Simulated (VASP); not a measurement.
A run of VASP 6.6.1 is set up as follows.

Contents of INCAR:

```
PREC = Accurate ; ENCUT = 600
EDIFF = 1E-6 ; ISMEAR = 0
SIGMA = 0.01 ; LREAL = False
LASPH = True ; NELM = 200
ALGO = Normal ; ISIF = 2
LWAVE = False ; LCHARG = False
NBANDS = 28 ; GGA_COMPAT = False
LMAXMIX = 6
```

The input KPOINTS:

```
regular mesh
0
Gamma
  3 3 4
```

POSCAR

```
La2O3
1.0
    6.2667800000      0.0000000000      0.0000000000
   -3.1333900000      5.4271910000      0.0000000000
    0.0000000000      0.0000000000      3.2997660000
La O
2 3
Direct
    0.3333333333      0.6666666667      0.5000000000
    0.6666666667      0.3333333333      0.5000000000
    0.4919860000      0.4919860000      0.0000000000
    0.0000000000      0.5080140000      0.0000000000
    0.5080140000      0.0000000000      0.0000000000
```

Potentials or basis: VASP PAW LDA potentials, release 64 (La, O).

Launch:

```console
$ cat potpaw_LDA.64/La/POTCAR potpaw_LDA.64/O/POTCAR > POTCAR
$ mpirun -np 1 vasp_std > vasp.out
```

Q: Estimate the band gap on the k mesh.

A: 1.38 eV (least direct gap 1.90 eV).

Q: Predict the pressure.

A: -3.3 GPa.

Q: What does it give for the largest force?

A: 0.073 eV/Å.

Forces on the atoms (eV/Å):
```
La   0.000  0.000  0.000
La   0.000  0.000  0.000
O    0.036  0.063  0.000
O    0.036 -0.063  0.000
O   -0.073  0.000  0.000
```

Caveat: the k points lie up to 0.48 Å⁻¹ apart; spin-orbit coupling is left out, which moves the levels of the heavy elements. A k mesh can miss the band edges.

Time and hardware: the LDA single point behind this (5 atoms in its input) took 31 s of wall time on one MPI rank of Intel Xeon 8481C. The host was shared, so the time is rough.
